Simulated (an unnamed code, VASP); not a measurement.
## HC12 in VASP and in the unnamed code

The input INCAR:

```
SYSTEM = HC12
PREC = Accurate ; ENCUT = 520
EDIFF = 1E-7 ; ISMEAR = 0
SIGMA = 0.05 ; LREAL = .False.
LASPH = .True. ; NELM = 150
ALGO = Normal ; ISIF = 2
LWAVE = .False. ; LCHARG = .True.
ISPIN = 2 ; MAGMOM = 0 0 0 0 0 0 0 0 0 0 0 0 1
LORBIT = 11 ; LDIPOL = .True.
IDIPOL = 3 ; DIPOL = 0.5 0.5 0.302
GGA = PE ; IVDW = 12
LELF = .True. ; LVHAR = .True.
LVACPOTAV = .True. ; NBANDS = 40
```

File KPOINTS:

```
regular mesh
0
Gamma
  6 7 1
  0 0 0
```

The input POSCAR:

```
HC12
1.0
    4.9311586502      0.0000000000      0.0000000000
    0.0000000000      4.0098697767      0.0000000000
    0.0000000000      0.0000000000     21.6014232414
C H
12 1
Direct
    0.2500000000      0.3776970832      0.1851729840
    0.7500000000      0.3776970832      0.1851729840
    0.0000000000      0.4720802753      0.2130426460
    0.5000000000      0.4720802753      0.2130426460
    0.0000000000      0.6609562027      0.2688143161
    0.5000000000      0.6609562027      0.2688143161
    0.2500000000      0.7503681903      0.2962457608
    0.7500000000      0.7503681903      0.2962457608
    0.2500000000      0.9412921293      0.3552728042
    0.7500000000      0.9412921293      0.3552728042
    0.0000000000      0.0234303656      0.3796705036
    0.5000000000      0.0234303656      0.3796705036
    0.2500000000      0.0234303656      0.5231795662
```

Input for the unnamed code:

```yaml
crystal:
  lattice:
    - [4.9311586502, 0.0, 0.0]
    - [0.0, 4.0098697767, 0.0]
    - [0.0, 0.0, 21.6014232414]
  atoms:
    - { symbol: C, position: [0.25, 0.3776970832, 0.185172984] }
    - { symbol: C, position: [0.75, 0.3776970832, 0.185172984] }
    - { symbol: C, position: [0.0, 0.4720802753, 0.213042646] }
    - { symbol: C, position: [0.5, 0.4720802753, 0.213042646] }
    - { symbol: C, position: [0.0, 0.6609562027, 0.2688143161] }
    - { symbol: C, position: [0.5, 0.6609562027, 0.2688143161] }
    - { symbol: C, position: [0.25, 0.7503681903, 0.2962457608] }
    - { symbol: C, position: [0.75, 0.7503681903, 0.2962457608] }
    - { symbol: C, position: [0.25, 0.9412921293, 0.3552728042] }
    - { symbol: C, position: [0.75, 0.9412921293, 0.3552728042] }
    - { symbol: C, position: [0.0, 0.0234303656, 0.3796705036] }
    - { symbol: C, position: [0.5, 0.0234303656, 0.3796705036] }
    - { symbol: H, position: [0.25, 0.0234303656, 0.5231795662], spin: 1.0 }
basis:
  ecutwfc: 420
kpoints:
  mp_grid: { grid: [6, 7, 1] }
hamiltonian:
  xc: pbe
  pseudopotentials: { kind: paw, paw: { folder: soft_1 } }
  dispersion: d3bj
scf:
  occupations: { method: gaussian, width: 0.05 }
output:
  forces: true
  eigenvalues: true
  populations: true
magnetization:
  spin_polarized: true
efield:
  axis: 3
  dipole_correction: true
  ramp_width: 0.04
```

Alike in both runs: task single point; functional PBE; dispersion D3(BJ); k mesh 6 × 7 × 1; occupations gaussian, width 0.05 eV; collinear spin.

|  | VASP | unnamed code |
| --- | --- | --- |
| version | VASP 6.6.1 | unnamed code |
| potentials or method | VASP PAW PBE potentials, release 64 (C, H) | scalar-relativistic, plane waves, PAW |
| plane-wave cutoff (eV) | 520 | 420 |
| valence electrons in the cell | 49 | 49 |

VASP gave:

- gap on the k mesh at the Fermi level (eV): 0.02
- least direct gap on the mesh (eV): 0.06
- rms of the force components (eV/Å): 0.903
- net moment per atom (μB): 0.08
- size of the moment on the site where the two differ most (μB): 0.37

Question: Which values does the unnamed code return?

Answer: gap on the k mesh at the Fermi level (eV): 0.61; least direct gap on the mesh (eV): 0.63; rms of the force components (eV/Å): 1.065; net moment per atom (μB): 0.08; size of the moment on the site where the two differ most (μB): 0.89.

Site moments also hang on the region over which each program counts them. Atom by atom the forces differ by 0.284 eV/Å (rms over components).

Cost of the runs:

- unnamed code: 48 s of wall time on 2 threads of an Arm Neoverse V2, started by `dft run input.yaml --threads 2 --pin off --max-ram 6144MiB --backend cpu --events-out ev --progress --plain --runs-dir out`.

Each run was timed once on a shared host, so it is rough. A run may also have computed things that aren't shown. The unnamed code was a development build. These times show the scale of the cost.
